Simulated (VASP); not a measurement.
# V: relaxation of cell and atoms with r2SCAN

V:

```xyz
2
Lattice="-2.3153 2.3153 1.2780 2.3153 -2.3153 1.2780 2.3153 2.3153 -1.2780" Properties=species:S:1:pos:R:3 pbc="T T T"
V     0.0000    0.0000    0.0000
V     0.0000    2.3153    0.6390
```

| Property | Result |
| --- | --- |
| Program | VASP 6.6.1 |
| Task | relaxation of cell and atoms |
| Functional | r2SCAN |
| Potentials or basis | VASP PAW PBE potentials, release 64 (V_sv) |
| Cutoff | 600 eV |
| k mesh | 24 × 24 × 24 |
| Occupations | gaussian, width 0.1 eV |
| Spin | no spin polarisation |
| Dipole correction | no |
| Further INCAR settings | ALGO = Normal; EDIFF = 1e-06; IBRION = 2; EDIFFG = -0.01; NSW = 100; ISIF = 3 |

| Property | Result |
| --- | --- |
| Relaxed volume | 13.80 Å³/atom |
| Relaxed cell | a = 3.525 Å, b = 3.525 Å, c = 3.525 Å, α = 97.57°, β = 97.57°, γ = 137.44° |
| Space group after relaxing (to 0.1 Å) | I4_1/amd (No. 141) |
| Energy gained by relaxing | 0.4 meV/atom |
| Ionic steps | 6 |
| Pressure after relaxing | 0.0 GPa |
| Band gap on the k mesh | zero (bands 13 and 14 overlap by 1.19 eV) |

Stress tensor (GPa, compression positive):
```
 0.06  0.00  0.00
 0.00  0.06  0.00
 0.00  0.00 -0.09
```

The path:
```csv
step,energy change (eV),largest force (eV/Å),pressure (GPa),volume (Å³)
1,0.0000,0.0000,1.19,27.40
2,0.0000,0.0000,-1.23,27.81
3,-0.0008,0.0000,-0.11,27.60
4,-0.0008,0.0000,0.06,27.59
5,-0.0008,0.0000,-0.01,27.60
6,-0.0008,0.0000,0.01,27.60
```

Final structure:
```
CELL_PARAMETERS angstrom
-2.32238 2.32238 1.27923
2.32238 -2.32238 1.27923
2.32238 2.32238 -1.27923
ATOMIC_POSITIONS crystal
V 0.00000 0.00000 0.00000
V 0.75000 0.25000 0.50000
```

Levels at points of the mesh, in eV from the Fermi level:
```
           k point  band 10  band 11  band 12  band 13  band 14  band 15  band 16  band 17
(0.00, 0.00, 0.00)    -3.81    -2.11    -1.52    -0.82     2.19     2.19     2.24     2.24
(0.50, 0.00, 0.00)    -3.04    -1.82    -1.10     0.61     0.78     0.93     2.40     3.14
(0.50, 0.50, 0.00)    -3.90    -1.42    -1.42    -0.30    -0.30     1.78     1.78     2.94
(0.50, 0.50, 0.50)    -2.97    -0.85    -0.85    -0.10    -0.10     1.84     1.84     2.53
```

Run time: 46 min on 4 MPI ranks on AMD EPYC 7R43 64-Core Processor (Zen 3) (shared host), peak memory 0.56 GiB a rank.

Caveat: the PAW data sets were made with another functional, which shifts forces and pressure a little.
